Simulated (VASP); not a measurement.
Crystal: MgO.

```
Mg O
1.0
     2.92306    0.00000    0.00000
    -1.46153    2.53144    0.00000
     0.00000    0.00000    5.09210
Mg O
2 2
Direct
  0.00000 0.00000 0.00000
  0.00000 0.00000 0.50000
  0.33333 0.66667 0.25000
  0.66667 0.33333 0.75000
```

Base run:

```yaml
Program: VASP 6.6.1
Functional: HSE06
Potentials_or_basis: VASP PAW PBE potentials, release 64 (Mg, O)
Cutoff: 520 eV
k_mesh: 6 × 6 × 4
Occupations: gaussian, width 0.01 eV
Spin: no spin polarisation
```

Its results: band gap on the k mesh 6.16 eV; pressure -0.6 GPa.

The run is repeated on the same cell with these changes: functional from HSE06 to r2SCAN. What comes out?

Band gap on the k mesh 5.31 eV; pressure -1.1 GPa.

Caveats: the PAW data sets were made with another functional, which shifts forces and pressure a little.

Timing: of two timed runs behind this (inputs of 4 atoms), the shorter needed 45 s of wall time and the longer 29 min, on one MPI rank of Intel Xeon 6975P-C (Granite Rapids). The hosts were shared with other jobs, which can slow a run.
